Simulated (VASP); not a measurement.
Input of a VASP 6.6.1 run:

File INCAR:

```
SYSTEM = SnS2
PREC = Accurate ; ENCUT = 400
EDIFF = 1E-8 ; ISMEAR = 0
SIGMA = 0.01 ; LREAL = .False.
LASPH = .True. ; NELM = 120
ALGO = Normal ; ISIF = 2
LWAVE = .False. ; LCHARG = .False.
GGA = PS ; LEPSILON = .True.
GGA_COMPAT = .False.
```

The input KPOINTS:

```
Automatic mesh
0
Gamma
  6 6 4
  0 0 0
```

The input POSCAR:

```
SnS2
1.0
    3.6390000000      0.0000000000      0.0000000000
   -1.8195000000      3.1514664444      0.0000000000
    0.0000000000      0.0000000000      5.8680000000
Sn S
1 2
Direct
    0.0000000000      0.0000000000      0.0000000000
    0.3333333333      0.6666666667      0.2500000000
    0.6666666667      0.3333333333      0.7500000000
```

Potentials or basis: VASP PAW PBE potentials, release 64 (Sn_d, S).

Run with:

```sh
$ cat potpaw_PBE.64/Sn_d/POTCAR potpaw_PBE.64/S/POTCAR > POTCAR
$ mpirun -np 1 vasp_std > vasp.out
```

(1) Estimate the electronic dielectric tensor (diagonal).

(2) What does it give for the Born charges (mean of the diagonal)?

(3) Predict the band gap on the k mesh.

## Answers

(1) 9.22, 9.22, 6.51.

(2) Sn +3.95; S -1.97 e.

(3) 1.39 eV (least direct gap 1.86 eV).

Caveat: spin-orbit coupling is left out, which moves the levels of the heavy elements.

Cost: the VASP run behind this (3 atoms in its input) took 2.2 min on one MPI rank of Intel Xeon Platinum 8488C (Sapphire Rapids). The host was shared with other jobs.
